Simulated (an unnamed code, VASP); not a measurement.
Two plane-wave programs on BP

```xyz
2
Lattice="1.6086 0.9287 2.6264 -1.6086 0.9287 2.6264 0.0000 -1.8575 2.6264" Properties=species:S:1:pos:R:3 pbc="T T T"
B     0.0000    0.0000    7.8792
P     0.0000    0.0000    1.9698
```

Alike in both runs: functional PBE; k mesh 6 × 6 × 6; occupations gaussian, width 0.1 eV; no spin polarisation.

The unnamed code relaxed the structure, and its values are those at the end. VASP's run is a single point on that final structure, the one shown.

|  | VASP | unnamed code |
| --- | --- | --- |
| version | VASP 6.6.1 | unnamed code |
| potentials or method | VASP PAW PBE potentials, release 64 (B, P), cutoff 500 eV | scalar-relativistic, plane waves, PAW |
| valence electrons in the cell | 8 | 8 |

|  | VASP | unnamed code | unnamed code less VASP |
| --- | --- | --- | --- |
| gap on the k mesh at the Fermi level (eV) | 1.34 | 1.35 | +0.004 |
| least direct gap on the mesh (eV) | 3.39 | 3.39 | +0.003 |
| pressure (GPa) | -0.2 | 0.0 | +0.22 |

How long it took:

|  | unnamed code | VASP |
| --- | --- | --- |
| wall time | 13 s | not given |
| run on | 1 thread | 1 core |
| processor | Arm Neoverse N1 | Intel Xeon 8259CL |
| launch command | `dft run input.yaml --threads 1 --pin off --max-ram 2560MiB --backend cpu --events-out ev --progress --plain --runs-dir out` | `mpirun -np 1 vasp_std > vasp.out` |

Each run was timed once on a shared host, so it is rough. The unnamed code's time covers its whole relaxation, of 7 steps. The unnamed code was a development build. These times show the scale of the cost.
